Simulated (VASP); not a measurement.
A run of VASP 6.6.1:

The input INCAR:

```
PREC     = Accurate       # precision mode
ENCUT    = 500            # plane-wave cutoff, eV
EDIFF    = 1E-7           # SCF threshold, eV
ISMEAR   = 0              # smearing method
SIGMA    = 0.2            # smearing width, eV
LREAL    = False          # projectors in reciprocal space
LASPH    = True           # aspherical terms in the spheres
NELM     = 120            # most SCF steps
ALGO     = Normal         # electronic algorithm
ISIF     = 3              # what is computed and relaxed
LWAVE    = False          # write WAVECAR
LCHARG   = False          # write CHGCAR
GGA      = PE             # functional
IBRION   = 2              # ionic algorithm
NSW      = 36             # ionic steps
EDIFFG   = -0.08          # ionic threshold
GGA_COMPAT= False        
NELMIN   = 4
```

File KPOINTS:

```
regular mesh
0
Gamma
  4 4 4
```

Contents of POSCAR:

```
SiSbS3
1.0
    4.6112336200      0.0000000000      0.0000000000
    0.0000000000      4.6112336200      0.0000000000
    0.0000000000      0.0000000000      4.6112336200
Si Sb S
1 1 3
Direct
    0.0000000000      0.0000000000      0.0000000000
    0.5000000000      0.5000000000      0.5000000000
    0.5000000000      0.0000000000      0.0000000000
    0.0000000000      0.5000000000      0.0000000000
    0.0000000000      0.0000000000      0.5000000000
```

Potentials or basis: VASP PAW PBE potentials, release 64 (Si, Sb, S).

Run with:

```console
$ cat potpaw_PBE.64/Si/POTCAR potpaw_PBE.64/Sb/POTCAR potpaw_PBE.64/S/POTCAR > POTCAR
$ mpirun -np 1 vasp_std > vasp.out
```

Hardware: 1 thread of Intel Xeon 8481C, with other jobs on the host.

Problem. How long does it take, and how much memory?

Solution. It took 41 s on 1 thread of Intel Xeon 8481C (shared host), peak memory 0.22 GiB. Counts: scf iterations 33, k points 10, ion steps 3.
